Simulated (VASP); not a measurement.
Crystal: PIr3.

```
P Ir
1.0
     4.17174    0.00000    0.00000
     0.00000    4.17174    0.00000
     0.00000    0.00000    4.17174
P Ir
1 3
Direct
  0.00000 0.00000 0.00000
  0.50000 0.00000 0.00000
  0.00000 0.50000 0.00000
  0.00000 0.00000 0.50000
```

* Program: VASP 6.6.1
* Task: relaxation of cell and atoms
* Functional: PBE
* Potentials or basis: VASP PAW PBE potentials, release 64 (P, Ir)
* Cutoff: 500 eV
* k mesh: 4 × 4 × 4
* Occupations: gaussian, width 0.1 eV
* Spin: no spin polarisation

At the start: pressure 30.1 GPa; volume 18.15 Å³/atom.

Question: How do energy, volume and symmetry change on relaxing?

Answer: Over 5 steps the energy falls by 227.9 meV/atom and the volume is 20.94 Å³/atom (+15.3 %); space group Pm-3m (No. 221, to 0.1 Å) before and after.

Step by step:
```csv
step,energy change (eV),largest force (eV/Å),pressure (GPa),volume (Å³)
1,0.0000,0.0000,30.14,72.60
2,1.9213,0.0000,-21.29,114.71
3,-0.9015,0.0000,-2.31,85.11
4,-0.9111,0.0000,-0.49,84.03
5,-0.9115,0.0000,0.00,83.75
```

Final structure:
```yaml
crystal:
  lattice:
    - [4.37511, 0.00000, 0.00000]
    - [0.00000, 4.37511, 0.00000]
    - [0.00000, 0.00000, 4.37511]
  atoms:
    - { symbol: P, position: [0.00000, 0.00000, 0.00000] }
    - { symbol: Ir, position: [0.50000, 0.00000, 0.00000] }
    - { symbol: Ir, position: [0.00000, 0.50000, 0.00000] }
    - { symbol: Ir, position: [0.00000, 0.00000, 0.50000] }
```

Caveat: the k points lie up to 0.36 Å⁻¹ apart in the final cell, too coarse for converged energies and pressures of a metal; the volume moved by over 15 % at a fixed basis, so the end points are rough.

Timing: the PBE cell relaxation behind this (4 atoms in its input) took 65 s of wall time on one MPI rank of Intel Xeon 8481C. Command: `mpirun -np 1 vasp_std > vasp.out`. The host was shared, so the time is rough.
